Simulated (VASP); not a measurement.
# Zr4Si3 (I-43d) in VASP: notebook

Zr4Si3 is run at these levels: PBE; tasks: single point, relaxation of cell and atoms.

All numbers are computed with VASP 6.6.1; they aren't measurements. Logs are shortened: lines on timing, memory, paths and dates and some standing lists are left out, and cuts for length are marked.

**1. The cell of the first run**

Symmetry: I-43d, No. 220, cubic system. Conventional cell: a = 8.118 Å, b = 8.118 Å, c = 8.118 Å, α = 90.00°, β = 90.00°, γ = 90.00°. Within 3.6 Å of Zr (site symmetry 3) lie 6 Si at 2.68 to 2.95 Å and 5 Zr at 3.15 to 3.52 Å. Si (site symmetry -4) has 8 Zr at 2.68 to 2.95 Å within 3.5 Å.

**2. Single point, PBE**

Contents of INCAR:

```
PREC = Accurate
ENCUT = 520
EDIFF = 1E-7
ISMEAR = 0
SIGMA = 0.2
LREAL = F
LASPH = T
NELM = 100
ALGO = Normal
ISIF = 2
LWAVE = F
LCHARG = F
GGA = PE
NBANDS = 73
```

Contents of KPOINTS:

```
regular mesh
0
Gamma
  3 3 3
```

Contents of POSCAR:

```
Zr4Si3
1.0
   -4.0587953361      4.0587953361      4.0587953361
    4.0587953361     -4.0587953361      4.0587953361
    4.0587953361      4.0587953361     -4.0587953361
Zr Si
8 6
Direct
    0.5000000000      0.0000000000      0.8639531944
    0.0000000000      0.3639531944      0.5000000000
    0.8639531944      0.5000000000      0.0000000000
    0.5000000000      0.0000000000      0.3639531944
    0.1360468056      0.1360468056      0.1360468056
    0.0000000000      0.8639531944      0.5000000000
    0.3639531944      0.5000000000      0.0000000000
    0.6360468056      0.6360468056      0.6360468056
    0.6250000000      0.3750000000      0.2500000000
    0.1250000000      0.7500000000      0.8750000000
    0.7500000000      0.8750000000      0.1250000000
    0.8750000000      0.1250000000      0.7500000000
    0.3750000000      0.2500000000      0.6250000000
    0.2500000000      0.6250000000      0.3750000000
```

Potentials or basis: VASP PAW PBE potentials, release 64 (Zr_sv, Si).

The run is started by

```
$ cat potpaw_PBE.64/Zr_sv/POTCAR potpaw_PBE.64/Si/POTCAR > POTCAR
$ mpirun -np 1 vasp_std > vasp.out
```

OUTCAR:

```text
PREC = Accurate
   ENCUT = 520
   EDIFF = 1E-7
   ISMEAR = 0
   LREAL = F
   LASPH = T
   NELM = 100
   ISIF = 2
   GGA = PE

 ion  position               nearest neighbor table
   1  0.500  0.000  0.864-  11 2.68  10 2.68   9 2.68  13 2.95  14 2.95  12 2.95   3 3.15   8 3.15
                             6 3.15   4 3.52   4 3.52   5 3.85   7 3.85   5 3.85   2 3.85   7 3.85
   2  0.000  0.364  0.500-   9 2.68  10 2.68  14 2.68  12 2.95  13 2.95  11 2.95   4 3.15   7 3.15
                             5 3.15   6 3.52   6 3.52   3 3.85   3 3.85   8 3.85   8 3.85   1 3.85
   3  0.864  0.500  0.000-  10 2.68  12 2.68  14 2.68   9 2.95  13 2.95  11 2.95   1 3.15   8 3.15
                             6 3.15   7 3.52   7 3.52   2 3.85   2 3.85   5 3.85   4 3.85   4 3.85
   4  0.500  0.000  0.364-  13 2.68  12 2.68  14 2.68  11 2.95  10 2.95   9 2.95   2 3.15   5 3.15
                             7 3.15   1 3.52   1 3.52   8 3.85   8 3.85   6 3.85   3 3.85   6 3.85
   5  0.136  0.136  0.136-  10 2.68  11 2.68  12 2.68   9 2.95  13 2.95  14 2.95   2 3.15   4 3.15
                             7 3.15   8 3.52   8 3.52   6 3.85   3 3.85   1 3.85   1 3.85   6 3.85
   6  0.000  0.864  0.500-  11 2.68  12 2.68  13 2.68  10 2.95   9 2.95  14 2.95   1 3.15   8 3.15
                             3 3.15   2 3.52   2 3.52   7 3.85   4 3.85   5 3.85   7 3.85   4 3.85
   7  0.364  0.500  0.000-  13 2.68  11 2.68   9 2.68  12 2.95  14 2.95  10 2.95   4 3.15   5 3.15
                             2 3.15   3 3.52   3 3.52   8 3.85   1 3.85   6 3.85   6 3.85   8 3.85
   8  0.636  0.636  0.636-  14 2.68  13 2.68   9 2.68  12 2.95  11 2.95  10 2.95   1 3.15   3 3.15
                             6 3.15   5 3.52   5 3.52   7 3.85   4 3.85   2 3.85   4 3.85   7 3.85
   9  0.625  0.375  0.250-   1 2.68   2 2.68   7 2.68   8 2.68   6 2.95   3 2.95   5 2.95   4 2.95

  10  0.125  0.750  0.875-   5 2.68   2 2.68   3 2.68   1 2.68   4 2.95   6 2.95   7 2.95   8 2.95

  11  0.750  0.875  0.125-   1 2.68   6 2.68   5 2.68   7 2.68   4 2.95   2 2.95   3 2.95   8 2.95

  12  0.875  0.125  0.750-   3 2.68   4 2.68   5 2.68   6 2.68   2 2.95   7 2.95   8 2.95   1 2.95

  13  0.375  0.250  0.625-   4 2.68   7 2.68   6 2.68   8 2.68   1 2.95   3 2.95   2 2.95   5 2.95

  14  0.250  0.625  0.375-   8 2.68   3 2.68   4 2.68   2 2.68   7 2.95   1 2.95   5 2.95   6 2.95

  LATTYP: Found a body centered cubic cell.
 ALAT       =     8.1175906722

  Lattice vectors:

 A1 = (  -4.0587953361,   4.0587953361,   4.0587953361)
 A2 = (   4.0587953361,  -4.0587953361,   4.0587953361)
 A3 = (   4.0587953361,   4.0587953361,  -4.0587953361)

Analysis of symmetry for initial positions (statically):
=====================================================================
 Subroutine PRICEL returns:
 Original cell was already a primitive cell.

 Routine SETGRP: Setting up the symmetry group for a
 body centered cubic supercell.

 Subroutine GETGRP returns: Found 24 space group operations
 (whereof  3 operations were pure point group operations)
 out of a pool of 48 trial point group operations.

The static configuration has the point symmetry C_3 .
 The point group associated with its full space group is T_d .

Analysis of symmetry for dynamics (positions and initial velocities):
=====================================================================
 Subroutine PRICEL returns:
 Original cell was already a primitive cell.

 Routine SETGRP: Setting up the symmetry group for a
 body centered cubic supercell.

 Subroutine GETGRP returns: Found 24 space group operations
 (whereof  3 operations were pure point group operations)
 out of a pool of 48 trial point group operations.

The dynamic configuration has the point symmetry C_3 .
 The point group associated with its full space group is T_d .

 Subroutine INISYM returns: Found 24 space group operations
 (whereof  3 operations are pure point group operations),
 and found     1 'primitive' translations

----------------------------------------------------------------------------------------

                                     Primitive cell

  volume of cell :     267.4554

  direct lattice vectors                    reciprocal lattice vectors
    -4.058795336  4.058795336  4.058795336     0.000000000  0.123189261  0.123189261
     4.058795336 -4.058795336  4.058795336     0.123189261  0.000000000  0.123189261
     4.058795336  4.058795336 -4.058795336     0.123189261  0.123189261  0.000000000

  length of vectors
     7.030039740  7.030039740  7.030039740     0.174215924  0.174215924  0.174215924

  position of ions in fractional coordinates (direct lattice)
     0.500000000  0.000000000  0.863953194
     0.000000000  0.363953194  0.500000000
     0.863953194  0.500000000  0.000000000
     0.500000000  0.000000000  0.363953194
     0.136046806  0.136046806  0.136046806
     0.000000000  0.863953194  0.500000000
     0.363953194  0.500000000  0.000000000
     0.636046806  0.636046806  0.636046806
     0.625000000  0.375000000  0.250000000
     0.125000000  0.750000000  0.875000000
     0.750000000  0.875000000  0.125000000
     0.875000000  0.125000000  0.750000000
     0.375000000  0.250000000  0.625000000
     0.250000000  0.625000000  0.375000000

  ion indices of the primitive-cell ions
   primitive index   ion index
                 1           1
                 2           2
                 3           3
                 4           4
                 5           5
                 6           6
                 7           7
                 8           8
                 9           9
                10          10
                11          11
                12          12
                13          13
                14          14

----------------------------------------------------------------------------------------

 KPOINTS: regular mesh

Automatic generation of k-mesh.
 Grid dimensions read from file:
 generate k-points for:    3    3    3

 Generating k-lattice:

  Cartesian coordinates                     Fractional coordinates (reciprocal lattice)
     0.000000000  0.041063087  0.041063087     0.333333333  0.000000000  0.000000000
     0.041063087  0.000000000  0.041063087     0.000000000  0.333333333  0.000000000
     0.041063087  0.041063087  0.000000000     0.000000000  0.000000000  0.333333333

  Length of vectors
     0.058071975  0.058071975  0.058071975

  Shift w.r.t. Gamma in fractional coordinates (k-lattice)
     0.000000000  0.000000000  0.000000000

 Subroutine IBZKPT returns following result:
 ===========================================

 Found      4 irreducible k-points:

 Following reciprocal coordinates:
            Coordinates               Weight
  0.000000  0.000000  0.000000      1.000000
  0.333333  0.000000  0.000000     12.000000
  0.333333  0.333333  0.000000      8.000000
 -0.333333  0.333333  0.333333      6.000000
   k-points           NKPTS =      4   k-points in BZ     NKDIM =      4   number of bands    NBANDS=     73
   number of dos      NEDOS =    301   number of ions     NIONS =     14
   total plane-waves  NPLWV = 157464
   dimension x,y,z NGX =    54 NGY =   54 NGZ =   54
   dimension x,y,z NGXF=   108 NGYF=  108 NGZF=  108
   ions per type =               8   6
   NGX,Y,Z   is equivalent  to a cutoff of  12.77, 12.77, 12.77 a.u.
   NGXF,Y,Z  is equivalent  to a cutoff of  25.54, 25.54, 25.54 a.u.
 SYSTEM =  unknown system
   PREC   = accura    normal or accurate (medium, high low for compatibility)
   ISTART =      0    job   : 0-new  1-cont  2-samecut
   ICHARG =      2    charge: 1-file 2-atom 10-const
   ISPIN  =      1    spin polarized calculation?
   LNONCOLLINEAR =      F non collinear calculations
   LSORBIT =      F    spin-orbit coupling
   LASPH  =      T    aspherical Exc in radial PAW
   ENCUT  =  520.0 eV  38.22 Ry    6.18 a.u.  13.07 13.07 13.07*2*pi/ulx,y,z
   NELM   =    100;   NELMIN=  2; NELMDL= -5     # of ELM steps
   EDIFF  = 0.1E-06   stopping-criterion for ELM
   LREAL  =      F    real-space projection
   EDIFFG = 0.1E-05   stopping-criterion for IOM
   NSW    =      0    number of steps for IOM
   IBRION =     -1    ionic relax: 0-MD 1-quasi-New 2-CG
   NFREE  =      0    steps in history (QN), initial steepest desc. (CG)
   ISIF   =      2    stress and relaxation
   ISYM   =      2    0-nonsym 1-usesym 2-fastsym
   POTIM  = 0.5000    time-step for ionic-motion
   TEBEG  =    0.0;   TEEND  =   0.0 temperature during run
   PSTRESS=    0.0 pullay stress
   NELECT =     120.0000    total number of electrons
   NUPDOWN=      -1.0000    fix difference up-down
   EMIN   =  10.00;   EMAX   =-10.00  energy-range for DOS
   EFERMI =   0.00;   METHOD = LEGACY
   ISMEAR =     0;   SIGMA  =   0.20  broadening in eV -4-tet -1-fermi 0-gaus
   EFERMI_NEDOS =   21; number of points for ismear=-14 and -15
   IALGO  =     38    algorithm
   IMIX   =      4    mixing-type and parameters
     AMIX     =   0.40;   BMIX     =  1.00
     AMIX_MAG =   1.60;   BMIX_MAG =  1.00
  volume/ion in A,a.u.               =      19.10       128.92
  Fermi-wavevector in a.u.,A,eV,Ry     =   1.253290  2.368374 21.371144  1.570735
  Thomas-Fermi vector in A             =   2.387149
   LORBIT       =      0    0 simple, 1 ext, 2 COOP (PROOUT), +10 PAW based schemes
   GGA     = PE    functional components
   LHFCALC =     F    Hartree Fock is set to
   AEXX    =    0.0000 exact exchange contribution
   IVDW    =     0    specifies the selected vdW correction
   LEPSILON=     F    determine dielectric tensor
   LRPA    =     F    only Hartree local field effects (RPA)
 non-spin polarized calculation
 Gauss-broadening in eV      SIGMA  =   0.20
  energy-cutoff  :      520.00
  volume of cell :      267.46
 maximum number of plane-waves:      7227
 NGX is ok and might be reduce to    54

 number of electron     119.9999999 magnetization

 Free energy of the ion-electron system (eV)
  ---------------------------------------------------
  ext. energy  EPLUGINS =         0.00000000
  ---------------------------------------------------
  free energy    TOTEN  =      -111.89748422 eV

  energy without entropy =     -111.69918290  energy(sigma->0) =     -111.79833356

 E-fermi :   9.1398     XC(G=0): -11.1753

 val. band max:        9.0818671267   @ k =  -0.3333   0.3333   0.3333
 cond. band min:       9.2166142578   @ k =   0.0000   0.0000   0.0000
 fundamental gap:      0.1347471310
 Fermi energy:         9.1397969397

 k-point     1 :       0.0000    0.0000    0.0000
  band No.  band energies     occupation
      1     -39.5074      2.00000
      2     -39.4768      2.00000
      3     -39.4403      2.00000
      4     -39.4403      2.00000
      5     -39.4403      2.00000
      6     -39.4294      2.00000
[... 64 lines left out ...]
     71      11.2033      0.00000
     72      11.2033      0.00000

 k-point     2 :       0.3333    0.0000    0.0000
  band No.  band energies     occupation
      1     -39.4952      2.00000
      2     -39.4761      2.00000
      3     -39.4597      2.00000
      4     -39.4556      2.00000
      5     -39.4374      2.00000
      6     -39.4320      2.00000
[... 64 lines left out ...]
     71      11.6294      0.00000
     72      11.6551      0.00000

 k-point     3 :       0.3333    0.3333    0.0000
  band No.  band energies     occupation
      1     -39.4784      2.00000
      2     -39.4784      2.00000
      3     -39.4733      2.00000
      4     -39.4632      2.00000
      5     -39.4342      2.00000
      6     -39.4342      2.00000
[... 64 lines left out ...]
     71      11.6950      0.00000
     72      11.6950      0.00000

 k-point     4 :      -0.3333    0.3333    0.3333
  band No.  band energies     occupation
      1     -39.4843      2.00000
      2     -39.4715      2.00000
      3     -39.4598      2.00000
      4     -39.4598      2.00000
      5     -39.4530      2.00000
      6     -39.4451      2.00000
[... 64 lines left out ...]
     71      11.6061      0.00000
     72      11.6062      0.00000
 [bands above 72 left out]

------------------------ aborting loop because EDIFF is reached ----------------------------------------

  FORCE on cell =-STRESS in cart. coord.  units (eV):
  Direction    XX          YY          ZZ          XY          YZ          ZX
  --------------------------------------------------------------------------------------
  -------------------------------------------------------------------------------------
  Total        0.6172611      0.6172611      0.6172611      0.0000000     -0.0000000     -0.0000000
  in kB        3.6976692      3.6976692      3.6976692      0.0000000     -0.0000000     -0.0000000
  external PRESSURE =       3.6976692 kB  Pullay stress =       0.0000000 kB

 VOLUME and BASIS-vectors are now :
 -----------------------------------------------------------------------------
  energy-cutoff  :      520.00
  volume of cell :      267.46
      direct lattice vectors                 reciprocal lattice vectors
    -4.058795336  4.058795336  4.058795336     0.000000000  0.123189261  0.123189261
     4.058795336 -4.058795336  4.058795336     0.123189261  0.000000000  0.123189261
     4.058795336  4.058795336 -4.058795336     0.123189261  0.123189261  0.000000000

 POSITION                                       TOTAL-FORCE (eV/Angst)
 -----------------------------------------------------------------------------------
      1.47721      5.53601     -1.47721        -0.007367     -0.007367      0.007367
      3.50661      0.55219     -0.55219        -0.007367      0.007367     -0.007367
     -1.47721      1.47721      5.53601         0.007367     -0.007367     -0.007367
     -0.55219      3.50661      0.55219        -0.007367     -0.007367      0.007367
      0.55219      0.55219      0.55219         0.007367      0.007367      0.007367
      5.53601     -1.47721      1.47721        -0.007367      0.007367     -0.007367
      0.55219     -0.55219      3.50661         0.007367     -0.007367     -0.007367
      2.58158      2.58158      2.58158         0.007367      0.007367      0.007367
     -0.00000      2.02940      3.04410        -0.000000     -0.000000     -0.000000
      6.08819      1.01470      0.00000         0.000000     -0.000000      0.000000
      1.01470     -0.00000      6.08819         0.000000     -0.000000     -0.000000
      0.00000      6.08819      1.01470        -0.000000     -0.000000     -0.000000
      2.02940      3.04410      0.00000        -0.000000     -0.000000      0.000000
      3.04410     -0.00000      2.02940        -0.000000     -0.000000      0.000000
 -----------------------------------------------------------------------------------
    total drift:                                0.000000      0.000000      0.000000

  FREE ENERGIE OF THE ION-ELECTRON SYSTEM (eV)
  ---------------------------------------------------
  free  energy   TOTEN  =      -111.8974842164 eV

  energy  without entropy=     -111.6991828995  energy(sigma->0) =     -111.79833356
```

It took 73 s on 1 thread of Intel Xeon 6975P-C (Granite Rapids), shared host; peak memory 0.4 GiB.

Results:

* Free energy: -111.8975 eV
* Pressure: 0.4 GPa
* Largest force: 0.013 eV/Å
* Band gap on the k mesh: zero (bands 60 and 61 overlap by 1.05 eV)

Forces on the atoms (eV/Å):
```
Zr  -0.007 -0.007  0.007
Zr  -0.007  0.007 -0.007
Zr   0.007 -0.007 -0.007
Zr  -0.007 -0.007  0.007
Zr   0.007  0.007  0.007
Zr  -0.007  0.007 -0.007
Zr   0.007 -0.007 -0.007
Zr   0.007  0.007  0.007
Si   0.000  0.000  0.000
Si   0.000  0.000  0.000
Si   0.000  0.000  0.000
Si   0.000  0.000  0.000
Si   0.000  0.000  0.000
Si   0.000  0.000  0.000
```

Levels at points of the mesh, in eV from the Fermi level:
```
           k point  band 56  band 57  band 58  band 59  band 60  band 61  band 62  band 63
(0.00, 0.00, 0.00)    -0.75    -0.75    -0.75     0.08     0.63     0.63     0.80     0.80
```

Caveat: the k points lie up to 0.36 Å⁻¹ apart, too coarse for converged energies and pressures of a metal.

**3. Relaxation of cell and atoms, PBE**

This run uses another cell than the first one, of 15.37 Å³/atom.

Contents of INCAR:

```
PREC = Accurate
ENCUT = 600
EDIFF = 1E-6
ISMEAR = 0
SIGMA = 0.2
LREAL = F
LASPH = T
NELM = 60
ALGO = Fast
ISIF = 3
LWAVE = F
LCHARG = F
GGA = PE
IBRION = 2
NSW = 36
EDIFFG = -0.08
```

Contents of KPOINTS:

```
Automatic mesh
0
Gamma
  3 3 3
```

Contents of POSCAR:

```
Zr4Si3
1.0
   -3.7750000000      3.7750000000      3.7750000000
    3.7750000000     -3.7750000000      3.7750000000
    3.7750000000      3.7750000000     -3.7750000000
Zr Si
8 6
Direct
    0.5000000000      0.0000000000      0.8600000000
    0.0000000000      0.3600000000      0.5000000000
    0.8600000000      0.5000000000      0.0000000000
    0.5000000000      0.0000000000      0.3600000000
    0.1400000000      0.1400000000      0.1400000000
    0.0000000000      0.8600000000      0.5000000000
    0.3600000000      0.5000000000      0.0000000000
    0.6400000000      0.6400000000      0.6400000000
    0.6250000000      0.3750000000      0.2500000000
    0.1250000000      0.7500000000      0.8750000000
    0.7500000000      0.8750000000      0.1250000000
    0.8750000000      0.1250000000      0.7500000000
    0.3750000000      0.2500000000      0.6250000000
    0.2500000000      0.6250000000      0.3750000000
```

Potentials or basis: VASP PAW PBE potentials, release 64 (Zr_sv, Si).

The run is started by

```
$ cat potpaw_PBE.64/Zr_sv/POTCAR potpaw_PBE.64/Si/POTCAR > POTCAR
$ mpirun -np 1 vasp_std > vasp.out
```

Wall time 20 min (1 thread of Intel Xeon 6975P-C (Granite Rapids), shared host); peak memory 0.44 GiB.

It converged, with:

```yaml
Free_energy: -111.8769 eV
Relaxed_volume: 19.12 Å³/atom
Relaxed_cell: a = 7.032 Å, b = 7.032 Å, c = 7.032 Å, α = 109.47°, β = 109.47°, γ = 109.47°
Space_group_after_relaxing_to_0.1_Å: I-43d (No. 220)
Energy_gained_by_relaxing: 423.7 meV/atom
Ionic_steps: 7
Pressure_after_relaxing: 0.3 GPa
Largest_force_after_relaxing: 0.022 eV/Å
Band_gap_on_the_k_mesh: zero (bands 60 and 61 overlap by 1.05 eV)
```

Forces in eV/Å, atoms in the order of the input:
```
Zr  -0.013 -0.013  0.013
Zr  -0.013  0.013 -0.013
Zr   0.013 -0.013 -0.013
Zr  -0.013 -0.013  0.013
Zr   0.013  0.013  0.013
Zr  -0.013  0.013 -0.013
Zr   0.013 -0.013 -0.013
Zr   0.013  0.013  0.013
Si   0.000  0.000  0.000
Si   0.000  0.000  0.000
Si   0.000  0.000  0.000
Si   0.000  0.000  0.000
Si   0.000  0.000  0.000
Si   0.000  0.000  0.000
```

The path:
```csv
step,energy change (eV),largest force (eV/Å),pressure (GPa),volume (Å³)
1,0.0000,0.1433,42.72,215.18
2,4.7045,0.3081,-20.34,369.72
3,-5.8960,0.2198,0.71,266.40
4,-5.9111,0.2237,-0.32,268.71
5,-5.9114,0.2224,0.22,267.56
6,-5.9247,0.1341,0.23,267.60
7,-5.9318,0.0222,0.28,267.66
```

Final structure:
```cif
data_structure
_symmetry_space_group_name_H-M 'P 1'
_symmetry_Int_Tables_number 1
_cell_length_a 7.0318
_cell_length_b 7.0318
_cell_length_c 7.0318
_cell_angle_alpha 109.471
_cell_angle_beta 109.471
_cell_angle_gamma 109.471
_cell_volume 267.66
loop_
_atom_site_label
_atom_site_type_symbol
_atom_site_fract_x
_atom_site_fract_y
_atom_site_fract_z
_atom_site_occupancy
Zr1 Zr 0.50000 0.00000 0.86412 1
Zr2 Zr 0.00000 0.36412 0.50000 1
Zr3 Zr 0.86412 0.50000 0.00000 1
Zr4 Zr 0.50000 0.00000 0.36412 1
Zr5 Zr 0.13588 0.13588 0.13588 1
Zr6 Zr 0.00000 0.86412 0.50000 1
Zr7 Zr 0.36412 0.50000 0.00000 1
Zr8 Zr 0.63588 0.63588 0.63588 1
Si1 Si 0.62500 0.37500 0.25000 1
Si2 Si 0.12500 0.75000 0.87500 1
Si3 Si 0.75000 0.87500 0.12500 1
Si4 Si 0.87500 0.12500 0.75000 1
Si5 Si 0.37500 0.25000 0.62500 1
Si6 Si 0.25000 0.62500 0.37500 1
```

Levels at points of the mesh, in eV from the Fermi level:
| k point | band 56 | band 57 | band 58 | band 59 | band 60 | band 61 | band 62 | band 63 |
| --- | --- | --- | --- | --- | --- | --- | --- | --- |
| (0.00, 0.00, 0.00) | -0.75 | -0.75 | -0.75 | 0.08 | 0.64 | 0.64 | 0.80 | 0.80 |

Caveat: the k points lie up to 0.36 Å⁻¹ apart in the final cell, too coarse for converged energies and pressures of a metal; the volume moved by over 15 % at a fixed basis, so the end points are rough.

The gap in the log of VASP goes by the Fermi energy; the results here count the filled bands.